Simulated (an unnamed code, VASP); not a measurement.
# Re2C in VASP and in the unnamed code

```xyz
6
Lattice="2.8212 0.0000 0.0000 -1.4106 2.4433 0.0000 0.0000 0.0000 9.7745" Properties=species:S:1:pos:R:3 pbc="T T T"
Re    0.0000    1.6288    5.9464
Re    1.4106    0.8144    1.0591
Re    1.4106    0.8144    3.8281
Re    0.0000    1.6288    8.7154
C     0.0000    1.6288    2.4436
C     1.4106    0.8144    7.3309
```

Alike in both runs: functional LDA; k mesh 15 × 15 × 4; occupations gaussian, width 0.1 eV; no spin polarisation.

The unnamed code relaxed the structure, and its values are those at the end. VASP's run is a single point on that final structure, the one shown.

```csv
,VASP,unnamed code
version,VASP 6.6.1,unnamed code
potentials or method,"VASP PAW LDA potentials, release 64 (Re, C)","scalar-relativistic, plane waves, PAW"
plane-wave cutoff (eV),520,420
valence electrons in the cell,36,68
```

The unnamed code gave:

* gap on the k mesh at the Fermi level (eV): none
* pressure (GPa): 0.0
* rms of the force components (eV/Å): 0.000

Problem. Estimate VASP's values.

Solution. gap on the k mesh at the Fermi level (eV): none; pressure (GPa): 3.5; rms of the force components (eV/Å): 0.080.

LDA's correlation is that of Perdew and Zunger in VASP and of Perdew and Wang (1992) in the unnamed code. A gap of «none» marks a metal or a gap that the smearing closes. VASP's potentials hold 36 valence electrons a cell and the unnamed code's 68, so a difference there can come from the potentials and not from the codes.

Spin-orbit coupling is off throughout.

Cost of the runs:

- unnamed code: 41 s of wall time on 2 threads of an Arm Neoverse V2, started by `dft run input.yaml --threads 2 --pin off --max-ram 5120MiB --backend cpu --events-out ev --progress --plain --runs-dir out`.

Each run was timed once on a host shared with other jobs, which can slow it. The unnamed code's time covers its whole relaxation, of 8 steps. The unnamed code was a development build. These times show the scale of the cost.
